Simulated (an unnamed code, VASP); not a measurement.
**One calculation of AgCl, two programs**

```
CELL_PARAMETERS angstrom
0.00000 2.77317 2.77317
2.77317 0.00000 2.77317
2.77317 2.77317 0.00000
ATOMIC_POSITIONS crystal
Ag 0.00000 0.00000 0.00000
Cl 0.50000 0.50000 0.50000
```

Alike in both runs: task single point; functional LDA; k mesh 8 × 8 × 8; no spin polarisation.

|  | VASP | unnamed code |
| --- | --- | --- |
| version | VASP 6.6.1 | unnamed code |
| potentials or method | VASP PAW LDA potentials, release 64 (Ag, Cl) | plane waves, PAW |
| plane-wave cutoff (eV) | 520 | 420 |
| occupations | gaussian, width 0.01 eV | fixed |
| valence electrons in the cell | 18 | 26 |

|  | VASP | unnamed code | unnamed code less VASP |
| --- | --- | --- | --- |
| gap on the k mesh at the Fermi level (eV) | 0.64 | 0.61 | -0.028 |
| pressure (GPa) | -5.6 | -5.6 | 0.00 |

LDA's correlation is that of Perdew and Zunger in VASP and of Perdew and Wang (1992) in the unnamed code. VASP's potentials hold 18 valence electrons a cell and the unnamed code's 26, so a difference there can come from the potentials and not from the codes.

Run times:

- unnamed code: 0.63 s of wall time on 2 threads (processor not recorded), started by `dft run input.yaml --threads 2 --pin off --max-ram 2211MiB --backend cpu --events-out ev --progress --plain --runs-dir out`.

Each run was timed once on a host shared with other jobs, which can slow it. A run may also have computed things that aren't shown. The unnamed code was a development build. These times show the scale of the cost.
